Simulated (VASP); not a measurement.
# WSe2 (P6_3/mmc) in VASP: relaxation of cell and atoms with r2SCAN+rVV10

Aim: the relaxation of cell and atoms of WSe2 with r2SCAN+rVV10.

Program: VASP 6.6.1. These are calculated values, not measurements. Logs are shortened: lines on timing, memory, paths and dates and some standing lists are left out, and cuts for length are marked.

## (1) The cell of the first run

The structure is hexagonal, space group P6_3/mmc (No. 194). Conventional cell: a = 3.290 Å, b = 3.290 Å, c = 12.970 Å, α = 90.00°, β = 90.00°, γ = 120.00°. Within 3.3 Å of W (site symmetry -6m2) lie 6 Se at 2.53 Å and 6 W at 3.29 Å. Within 3.4 Å of Se (site symmetry 3m) lie 3 W at 2.53 Å and 7 Se at 3.29 to 3.35 Å.

## (2) Relaxation of cell and atoms, r2SCAN+rVV10

Contents of POSCAR:

```
WSe2
1.0
    3.2900000000      0.0000000000      0.0000000000
   -1.6450000000      2.8492235785      0.0000000000
    0.0000000000      0.0000000000     12.9700000000
W Se
2 4
Direct
    0.3333333333      0.6666666667      0.2500000000
    0.6666666667      0.3333333333      0.7500000000
    0.3333333333      0.6666666667      0.6210000000
    0.6666666667      0.3333333333      0.1210000000
    0.3333333333      0.6666666667      0.8790000000
    0.6666666667      0.3333333333      0.3790000000
```

Contents of INCAR.step1:

```
SYSTEM = WSe2
PREC = Accurate
ENCUT = 600
ISMEAR = 0
SIGMA = 0.02
LREAL = .False.
LASPH = .True.
NELM = 80
GGA = PE
ALGO = Normal
EDIFF = 1E-4
LWAVE = .True.
LCHARG = .False.
```

Contents of INCAR.step2:

```
SYSTEM = WSe2
PREC = Accurate
ENCUT = 600
EDIFF = 1E-6
ISMEAR = 0
SIGMA = 0.02
LREAL = .False.
LASPH = .True.
NELM = 80
ALGO = Normal
ISIF = 3
LWAVE = .False.
LCHARG = .False.
METAGGA = R2SCAN
LMIXTAU = .True.
LUSE_VDW = .True.
IVDW_NL = 2
BPARAM = 11.95
CPARAM = 0.0093
IBRION = 2
NSW = 100
EDIFFG = -0.002
ISTART = 1
```

Contents of KPOINTS:

```
regular mesh
0
Gamma
  9 9 2
  0 0 0
```

Potentials or basis: VASP PAW PBE potentials, release 64 (W_sv, Se).

Launch:

```console
$ cat potpaw_PBE.64/W_sv/POTCAR potpaw_PBE.64/Se/POTCAR > POTCAR
$ cp INCAR.step1 INCAR
$ mpirun -np 1 vasp_std > vasp.out
$ cp INCAR.step2 INCAR
$ mpirun -np 1 vasp_std > vasp.out
```

OUTCAR:

```text
SYSTEM = WSe2
   PREC = Accurate
   ENCUT = 600
   EDIFF = 1E-6
   ISMEAR = 0
   LREAL = .False.
   LASPH = .True.
   NELM = 80
   ISIF = 3
   METAGGA = R2SCAN
   IVDW_NL = 2
   BPARAM = 11.95
   IBRION = 2
   NSW = 100
   EDIFFG = -0.002
   ISTART = 1

 ion  position               nearest neighbor table
   1  0.333  0.667  0.250-   4 2.53   6 2.53   4 2.53   6 2.53   4 2.53   6 2.53
   2  0.667  0.333  0.750-   3 2.53   5 2.53   3 2.53   5 2.53   3 2.53   5 2.53
   3  0.333  0.667  0.621-   2 2.53   2 2.53   2 2.53
   4  0.667  0.333  0.121-   1 2.53   1 2.53   1 2.53
   5  0.333  0.667  0.879-   2 2.53   2 2.53   2 2.53
   6  0.667  0.333  0.379-   1 2.53   1 2.53   1 2.53

  LATTYP: Found a hexagonal cell.
 ALAT       =     3.2900000000
 C/A-ratio  =     3.9422492401

  Lattice vectors:

 A1 = (   3.2900000000,   0.0000000000,   0.0000000000)
 A2 = (  -1.6450000000,   2.8492235785,   0.0000000000)
 A3 = (   0.0000000000,   0.0000000000,  12.9700000000)

Analysis of symmetry for initial positions (statically):
=====================================================================
 Subroutine PRICEL returns:
 Original cell was already a primitive cell.

 Routine SETGRP: Setting up the symmetry group for a
 hexagonal supercell.

 Subroutine GETGRP returns: Found 24 space group operations
 (whereof 12 operations were pure point group operations)
 out of a pool of 24 trial point group operations.

The static configuration has the point symmetry D_3d.
 The point group associated with its full space group is D_6h.

Analysis of symmetry for dynamics (positions and initial velocities):
=====================================================================
 Subroutine PRICEL returns:
 Original cell was already a primitive cell.

 Routine SETGRP: Setting up the symmetry group for a
 hexagonal supercell.

 Subroutine GETGRP returns: Found 24 space group operations
 (whereof 12 operations were pure point group operations)
 out of a pool of 24 trial point group operations.

The dynamic configuration has the point symmetry D_3d.
 The point group associated with its full space group is D_6h.

 Subroutine INISYM returns: Found 24 space group operations
 (whereof 12 operations are pure point group operations),
 and found     1 'primitive' translations

----------------------------------------------------------------------------------------

                                     Primitive cell

  volume of cell :     121.5801

  direct lattice vectors                    reciprocal lattice vectors
     3.290000000  0.000000000  0.000000000     0.303951368  0.175486404  0.000000000
    -1.645000000  2.849223579  0.000000000     0.000000000  0.350972808  0.000000000
     0.000000000  0.000000000 12.970000000     0.000000000  0.000000000  0.077101002

  length of vectors
     3.290000000  3.290000000 12.970000000     0.350972808  0.350972808  0.077101002

  position of ions in fractional coordinates (direct lattice)
     0.333333333  0.666666667  0.250000000
     0.666666667  0.333333333  0.750000000
     0.333333333  0.666666667  0.621000000
     0.666666667  0.333333333  0.121000000
     0.333333333  0.666666667  0.879000000
     0.666666667  0.333333333  0.379000000

  ion indices of the primitive-cell ions
   primitive index   ion index
                 1           1
                 2           2
                 3           3
                 4           4
                 5           5
                 6           6

----------------------------------------------------------------------------------------

 KPOINTS: regular mesh

Automatic generation of k-mesh.
 Grid dimensions read from file:
 generate k-points for:    9    9    2

 Generating k-lattice:

  Cartesian coordinates                     Fractional coordinates (reciprocal lattice)
     0.033772374  0.019498489  0.000000000     0.111111111 -0.000000000  0.000000000
     0.000000000  0.038996979  0.000000000     0.000000000  0.111111111  0.000000000
     0.000000000  0.000000000  0.038550501     0.000000000  0.000000000  0.500000000

  Length of vectors
     0.038996979  0.038996979  0.038550501

  Shift w.r.t. Gamma in fractional coordinates (k-lattice)
     0.000000000  0.000000000  0.000000000

 Subroutine IBZKPT returns following result:
 ===========================================

 Found     24 irreducible k-points:

 Following reciprocal coordinates:
            Coordinates               Weight
  0.000000  0.000000  0.000000      1.000000
  0.111111  0.000000  0.000000      6.000000
  0.222222 -0.000000  0.000000      6.000000
  0.333333  0.000000  0.000000      6.000000
  0.444444 -0.000000  0.000000      6.000000
  0.111111  0.111111  0.000000      6.000000
[... 16 lines left out ...]
  0.333333  0.222222  0.500000     12.000000
  0.333333  0.333333  0.500000      2.000000
   k-points           NKPTS =     24   k-points in BZ     NKDIM =     24   number of bands    NBANDS=     31
   number of dos      NEDOS =    301   number of ions     NIONS =      6
   total plane-waves  NPLWV =  84672
   dimension x,y,z NGX =    28 NGY =   28 NGZ =  108
   dimension x,y,z NGXF=    56 NGYF=   56 NGZF=  216
   ions per type =               2   4
   NGX,Y,Z   is equivalent  to a cutoff of  14.15, 14.15, 13.84 a.u.
   NGXF,Y,Z  is equivalent  to a cutoff of  28.30, 28.30, 27.69 a.u.
 SYSTEM =  WSe2
   PREC   = accura    normal or accurate (medium, high low for compatibility)
   ISTART =      1    job   : 0-new  1-cont  2-samecut
   ICHARG =      0    charge: 1-file 2-atom 10-const
   ISPIN  =      1    spin polarized calculation?
   LNONCOLLINEAR =      F non collinear calculations
   LSORBIT =      F    spin-orbit coupling
   LASPH  =      T    aspherical Exc in radial PAW
   ENCUT  =  600.0 eV  44.10 Ry    6.64 a.u.   6.57  6.57 25.90*2*pi/ulx,y,z
   NELM   =     80;   NELMIN=  2; NELMDL=  0     # of ELM steps
   EDIFF  = 0.1E-05   stopping-criterion for ELM
   LREAL  =      F    real-space projection
   EDIFFG = -.2E-02   stopping-criterion for IOM
   NSW    =    100    number of steps for IOM
   IBRION =      2    ionic relax: 0-MD 1-quasi-New 2-CG
   NFREE  =      1    steps in history (QN), initial steepest desc. (CG)
   ISIF   =      3    stress and relaxation
   ISYM   =      2    0-nonsym 1-usesym 2-fastsym
   POTIM  = 0.5000    time-step for ionic-motion
   TEBEG  =    0.0;   TEEND  =   0.0 temperature during run
   PSTRESS=    0.0 pullay stress
   NELECT =      52.0000    total number of electrons
   NUPDOWN=      -1.0000    fix difference up-down
   EMIN   =  10.00;   EMAX   =-10.00  energy-range for DOS
   EFERMI =   0.00;   METHOD = LEGACY
   ISMEAR =     0;   SIGMA  =   0.02  broadening in eV -4-tet -1-fermi 0-gaus
   EFERMI_NEDOS =   21; number of points for ismear=-14 and -15
   IALGO  =     38    algorithm
   IMIX   =      4    mixing-type and parameters
     AMIX     =   0.40;   BMIX     =  1.00
     AMIX_MAG =   1.60;   BMIX_MAG =  1.00
  volume/ion in A,a.u.               =      20.26       136.74
  Fermi-wavevector in a.u.,A,eV,Ry     =   1.233451  2.330884 20.699914  1.521401
  Thomas-Fermi vector in A             =   2.368180
   LORBIT       =      0    0 simple, 1 ext, 2 COOP (PROOUT), +10 PAW based schemes
   METAGGA = R2SCAN    functional components
   LHFCALC =     F    Hartree Fock is set to
   AEXX    =    0.0000 exact exchange contribution
   IVDW_NL    =     2    kernel type
   BPARAM     =11.9500
   IVDW    =     0    specifies the selected vdW correction
   LEPSILON=     F    determine dielectric tensor
   LRPA    =     F    only Hartree local field effects (RPA)
 conjugate gradient relaxation of ions
 non-spin polarized calculation
 Gauss-broadening in eV      SIGMA  =   0.02
  energy-cutoff  :      600.00
  volume of cell :      121.58
 maximum number of plane-waves:      4120
 NGX is ok and might be reduce to    28

--------------------------------------- Ionic step        1  -------------------------------------------

 number of electron      51.9999998 magnetization

 Free energy of the ion-electron system (eV)
  ---------------------------------------------------
  ext. energy  EPLUGINS =         0.00000000
  ---------------------------------------------------
  free energy    TOTEN  =      -162.55158831 eV

  energy without entropy =     -162.55158831  energy(sigma->0) =     -162.55158831

------------------------ aborting loop because EDIFF is reached ----------------------------------------

  FORCE on cell =-STRESS in cart. coord.  units (eV):
  Direction    XX          YY          ZZ          XY          YZ          ZX
  --------------------------------------------------------------------------------------
  -------------------------------------------------------------------------------------
  Total        0.9585906      0.9585906      0.4807916      0.0000000      0.0000000      0.0000000
  in kB       12.6322688     12.6322688      6.3358526      0.0000000      0.0000000      0.0000000
  external PRESSURE =      10.5334634 kB  Pullay stress =       0.0000000 kB
[... 101 lines left out ...]
  FREE ENERGIE OF THE ION-ELECTRON SYSTEM (eV)
  ---------------------------------------------------
  free  energy   TOTEN  =      -162.5555163817 eV

  energy  without entropy=     -162.5555163817  energy(sigma->0) =     -162.55551638

[... ionic steps 4 to 24 ...]

--------------------------------------- Ionic step       25  -------------------------------------------

 number of electron      52.0000000 magnetization

------------------------ aborting loop because EDIFF is reached ----------------------------------------

  FORCE on cell =-STRESS in cart. coord.  units (eV):
  Direction    XX          YY          ZZ          XY          YZ          ZX
  --------------------------------------------------------------------------------------
  -------------------------------------------------------------------------------------
  Total        0.0191088      0.0191088      0.0260066      0.0000000      0.0000000      0.0000000
  in kB        0.2455815      0.2455815      0.3342314      0.0000000      0.0000000      0.0000000
  external PRESSURE =       0.2751315 kB  Pullay stress =       0.0000000 kB
[... 65 lines left out ...]
  energy  without entropy=     -162.5623182402  energy(sigma->0) =     -162.56231824

--------------------------------------- Ionic step       27  -------------------------------------------

 number of electron      52.0000000 magnetization

 Free energy of the ion-electron system (eV)
  ---------------------------------------------------
  ext. energy  EPLUGINS =         0.00000000
  ---------------------------------------------------
  free energy    TOTEN  =      -162.56231836 eV

  energy without entropy =     -162.56231836  energy(sigma->0) =     -162.56231836

 E-fermi :   5.9049     XC(G=0): -11.2882

 val. band max:        5.7916111177   @ k =   0.0000   0.0000   0.0000
 cond. band min:       7.0251383028   @ k =   0.2222   0.1111   0.0000
 fundamental gap:      1.2335271851
 Fermi energy:         5.9049295765

 k-point     1 :       0.0000    0.0000    0.0000
  band No.  band energies     occupation
      1     -70.5170      2.00000
      2     -70.5170      2.00000
      3     -34.1025      2.00000
      4     -34.1025      2.00000
      5     -33.9886      2.00000
      6     -33.9886      2.00000
[... 838 lines left out ...]
  FREE ENERGIE OF THE ION-ELECTRON SYSTEM (eV)
  ---------------------------------------------------
  free  energy   TOTEN  =      -162.5623183567 eV

  energy  without entropy=     -162.5623183567  energy(sigma->0) =     -162.56231836

 reached required accuracy - stopping structural energy minimisation
```

It took 72 min on 1 thread of Intel Xeon 6975P-C (Granite Rapids), shared host; peak memory 0.65 GiB.

What came out:

```
Free energy                           : -162.5623 eV
Relaxed volume                        : 20.78 Å³/atom
Relaxed cell                          : a = 3.306 Å, b = 3.306 Å, c = 13.176 Å, α = 90.00°, β = 90.00°, γ = 120.00°
Space group after relaxing (to 0.1 Å) : P6_3/mmc (No. 194)
Energy gained by relaxing             : 1.8 meV/atom
Ionic steps                           : 27
Pressure after relaxing               : 0.0 GPa
Band gap on the k mesh                : 1.23 eV (least direct gap 1.60 eV)
```

Step by step:
```
step  energy change (eV)  largest force (eV/Å)  pressure (GPa)  volume (Å³)
   1              0.0000                0.0462            1.05       121.58
   2              0.0011                0.2730           -1.45       123.94
   3             -0.0039                0.1536           -0.15       122.68
   4             -0.0062                0.0249            0.10       123.05
   5             -0.0062                0.0343            0.08       123.02
   6             -0.0076                0.0306            0.03       123.31
   7             -0.0101                0.0207           -0.10       124.19
   8             -0.0091                0.0017           -0.30       125.93
   9             -0.0106                0.0100           -0.17       124.86
  10             -0.0094                0.0922            0.70       124.27
  11             -0.0107                0.0112            0.00       124.73
  12             -0.0107                0.0080           -0.01       124.69
  13             -0.0107                0.0022            0.00       124.71
  14             -0.0107                0.0026            0.00       124.71
  15             -0.0107                0.0030            0.00       124.72
  16             -0.0107                0.0070            0.00       124.72
  17             -0.0107                0.0031            0.00       124.72
  18             -0.0107                0.0003           -0.01       124.72
  19             -0.0107                0.0003           -0.02       124.72
  20             -0.0107                0.0004           -0.02       124.71
  21             -0.0107                0.0014           -0.02       124.70
  22             -0.0107                0.0045            0.01       124.67
  23             -0.0107                0.0051            0.02       124.66
  24             -0.0107                0.0047            0.03       124.66
  25             -0.0107                0.0050            0.03       124.67
  26             -0.0107                0.0020            0.01       124.68
  27             -0.0107                0.0001            0.00       124.69
```

Final structure:
```
W Se
1.0
     3.30561    0.00000    0.00000
    -1.65281    2.86275    0.00000
     0.00000    0.00000   13.17607
W Se
2 4
Direct
  0.33333 0.66667 0.25000
  0.66667 0.33333 0.75000
  0.33333 0.66667 0.62344
  0.66667 0.33333 0.12344
  0.33333 0.66667 0.87656
  0.66667 0.33333 0.37656
```

Caveat: the PAW data sets were made with another functional, which shifts forces and pressure a little; spin-orbit coupling is left out, which moves the levels of the heavy elements. r2SCAN opens gaps a little over a GGA but as a rule still falls short of measured ones.
